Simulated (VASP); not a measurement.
A run of VASP 6.6.1:

Contents of INCAR:

```
PREC = Accurate
ENCUT = 500
EDIFF = 1E-6
ISMEAR = 0
SIGMA = 0.05
LREAL = F
LASPH = T
NELM = 120
ALGO = Normal
ISIF = 2
LWAVE = F
LCHARG = T
GGA = PS
LELF = T
LVHAR = T
NBANDS = 14
GGA_COMPAT = F
```

KPOINTS

```
Automatic mesh
0
Gamma
  6 6 4
```

POSCAR

```
RaB
1.0
    4.2768507654      0.0000000000      0.0000000000
   -2.1384253827      3.7038614111      0.0000000000
    0.0000000000      0.0000000000      3.8464693066
Ra B
1 1
Direct
    0.0000000000      0.0000000000      0.0000000000
    0.6666666667      0.3333333333      0.5000000000
```

Potentials or basis: VASP PAW PBE potentials, release 64 (Ra_sv, B).

The run is started by

```bash
$ cat potpaw_PBE.64/Ra_sv/POTCAR potpaw_PBE.64/B/POTCAR > POTCAR
$ mpirun -np 1 vasp_std > vasp.out
```

Hardware: 1 thread of AMD EPYC 7R13 Processor (Zen 3) (shared host).

Q: Estimate the wall time of this run.

A: Run time: 14 s on 1 thread of AMD EPYC 7R13 Processor (Zen 3), on a shared host, peak memory 0.16 GiB. Counts: scf iterations 12, k points 21.
